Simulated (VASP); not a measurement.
ScTi2O2, 5 atoms in the cell. Symmetry: P-3m1, No. 164, trigonal system. Conventional cell: a = 3.025 Å, b = 3.025 Å, c = 7.549 Å, α = 90.00°, β = 90.00°, γ = 120.00°. Within 2.9 Å of Sc (site symmetry -3m) lie 6 O at 2.16 Å. Within 2.9 Å of Ti (site symmetry 3m) lie 3 O at 2.21 Å and 3 Ti at 2.90 Å. Within 2.9 Å of O (site symmetry 3m) lie 3 Sc at 2.16 Å and 3 Ti at 2.21 Å.  This cell differs from its parent crystal: atoms taken out.

| Quantity | Value |
| --- | --- |
| Program | VASP 6.6.1 |
| Task | single point |
| Functional | PBE |
| Potentials or basis | VASP PAW PBE potentials, release 64 (Sc_sv, Ti_sv, O) |
| Cutoff | 520 eV |
| k mesh | 6 × 6 × 2 |
| Occupations | gaussian, width 0.2 eV |
| Spin | collinear spin |
| Starting moments | [0.0, 1.0, 1.0, 0.0, 0.0] μB |
| Dipole correction | no |
| Further INCAR settings | ALGO = Normal; EDIFF = 1e-07; NBANDS = 36 |

Potentials or basis: VASP PAW PBE potentials, release 64 (Sc_sv, Ti_sv, O).

Launch:

```console
$ cat potpaw_PBE.64/Sc_sv/POTCAR potpaw_PBE.64/Ti_sv/POTCAR potpaw_PBE.64/O/POTCAR > POTCAR
$ mpirun -np 1 vasp_std > vasp.out
```

Hardware: 1 thread of Intel(R) Xeon(R) 6975P-C (Granite Rapids) (shared host).

Q: Estimate the wall time of this run.

A: Wall time 40 s on 1 thread of Intel(R) Xeon(R) 6975P-C (Granite Rapids) (shared host), peak memory 0.22 GiB. Counts: scf iterations 19, k points 14.
